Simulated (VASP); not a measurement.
Wanted: the native input for a VASP 6.6.1 run.

```yaml
Task: relaxation of cell and atoms
Functional: PBEsol
Potentials_or_basis: VASP PAW PBE potentials, release 64 (Sn_d, Se)
Cutoff: 500 eV
k_mesh: 12 × 12 × 1
Occupations: fermi-dirac, width 0.02 eV
Spin: no spin polarisation
Dipole_correction: yes
Further_INCAR_settings: ALGO = Normal; EDIFF = 1e-07; NELMDL = -8; IBRION = 2; EDIFFG = -0.005; NSW = 80; ISIF = 3
```

The structure of SnSe2 lies in POSCAR:

```
SnSe2
1.0
    3.8662230670      0.0000000000      0.0000000000
   -1.9331115335      3.3482473927      0.0000000000
    0.0000000000      0.0000000000     30.0650267632
Sn Se
1 2
Direct
    0.0000000000      0.0000000000      0.2993511388
    0.3333333333      0.6666666667      0.3524377658
    0.6666666667      0.3333333333      0.2462645118
```

One way to write it, as run:

INCAR

```
ALGO = Normal
DIPOL = 0.5 0.5 0.299
EDIFF = 1E-7
EDIFFG = -0.005
ENCUT = 500
GGA = PS
GGA_COMPAT = F
IBRION = 2
IDIPOL = 3
ISIF = 3
ISMEAR = -1
LASPH = T
LATTICE_CONSTRAINTS = .TRUE. .TRUE. .FALSE.
LCHARG = F
LDIPOL = T
LREAL = F
LWAVE = F
NELM = 120
NELMDL = -8
NELMIN = 4
NSW = 80
PREC = Accurate
SIGMA = 0.02
```

KPOINTS

```
k-points
0
Gamma
  12 12 1
```

Potentials or basis: VASP PAW PBE potentials, release 64 (Sn_d, Se).

Command:

```console
$ cat potpaw_PBE.64/Sn_d/POTCAR potpaw_PBE.64/Se/POTCAR > POTCAR
$ mpirun -np 1 vasp_std > vasp.out
```

It gave:

| Property | Result |
| --- | --- |
| Relaxed cell | a = 3.803 Å, b = 3.803 Å, c = 30.065 Å, α = 90.00°, β = 90.00°, γ = 120.00° |
| Space group after relaxing (to 0.1 Å) | P-3m1 (No. 164) |
| Energy gained by relaxing | 8.0 meV/atom |
| Ionic steps | 8 |
| Band gap on the k mesh | 0.75 eV (least direct gap 1.10 eV) |

Caveat: the relaxation moved the vacuum too, so the length across it says nothing of the material; semilocal functionals underestimate gaps, and a narrow one can read as zero; spin-orbit coupling is left out, which moves the levels of the heavy elements.

Wall time 9.9 min on 1 thread of Intel(R) Xeon(R) Platinum 8488C (Sapphire Rapids) (shared host), peak memory 0.51 GiB.
